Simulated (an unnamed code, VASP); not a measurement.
TiAl in VASP and in the unnamed code

INCAR

```
PREC = Accurate
ENCUT = 520
EDIFF = 1E-7
ISMEAR = 0
SIGMA = 0.15
LREAL = False
LASPH = True
NELM = 100
ALGO = Fast
ISIF = 2
LWAVE = False
LCHARG = False
GGA = PE
NBANDS = 14
```

Contents of KPOINTS:

```
regular mesh
0
Gamma
  18 18 10
```

The input POSCAR:

```
TiAl
1.0
    2.8090839194      0.0000000000      0.0000000000
   -1.4045419597      2.4327380356      0.0000000000
    0.0000000000      0.0000000000      4.5323683938
Ti Al
1 1
Direct
    0.0000000000      0.0000000000      0.0000000000
    0.3333333333      0.6666666667      0.5000000000
```

Input for the unnamed code:

```yaml
crystal:
  lattice:
    - [2.8090839194, 0.0, 0.0]
    - [-1.4045419597, 2.4327380356, 0.0]
    - [0.0, 0.0, 4.5323683938]
  atoms:
    - { symbol: Ti, position: [0.0, 0.0, 0.0] }
    - { symbol: Al, position: [0.3333333333, 0.6666666667, 0.5] }
basis:
  ecutwfc: 520.0
kpoints:
  mp_grid: { grid: [18, 18, 10] }
hamiltonian:
  xc: pbe
scf:
  occupations: { method: gaussian, width: 0.15 }
output:
  forces: true
  stress: true
  eigenvalues: true
```

Change from the starting cell: mode 6 frozen in at +0.000 Å, equal normal strain along x, y and z -0.0250.

Alike in both runs: task single point; functional PBE; k mesh 18 × 18 × 10; occupations gaussian, width 0.15 eV; no spin polarisation.

|  | VASP | unnamed code |
| --- | --- | --- |
| version | VASP 6.6.1 | unnamed code |
| potentials or method | VASP PAW PBE potentials, release 64 (Ti_sv, Al) | scalar-relativistic, plane waves, PAW |
| plane-wave cutoff (eV) | 520 | 520 |
| valence electrons in the cell | 15 | 15 |

```csv
,VASP,unnamed code,unnamed code less VASP
gap on the k mesh at the Fermi level (eV),none,none,-
pressure (GPa),9.3,9.4,+0.13
"traceless stress, the component that is largest in VASP (GPa)",1.13,1.08,-0.048
```

A gap of «none» marks a metal or a gap that the smearing closes.

Time and hardware:

|  | VASP | unnamed code |
| --- | --- | --- |
| wall time | not given | 9.3 s |
| run on | 1 core | 1 thread |
| processor | AMD EPYC 9R45 (Zen 5) | Arm Neoverse V1 |
| launch command | `mpirun -np 1 vasp_std > vasp.out` | `dft run input.yaml --threads 1 --pin off --max-ram 2048MiB --backend cpu --events-out ev --progress --plain --runs-dir out` |

Each time is that of a single run on a host shared with other jobs, which can slow it. A time includes anything else that the run computed. The unnamed code was a development build.
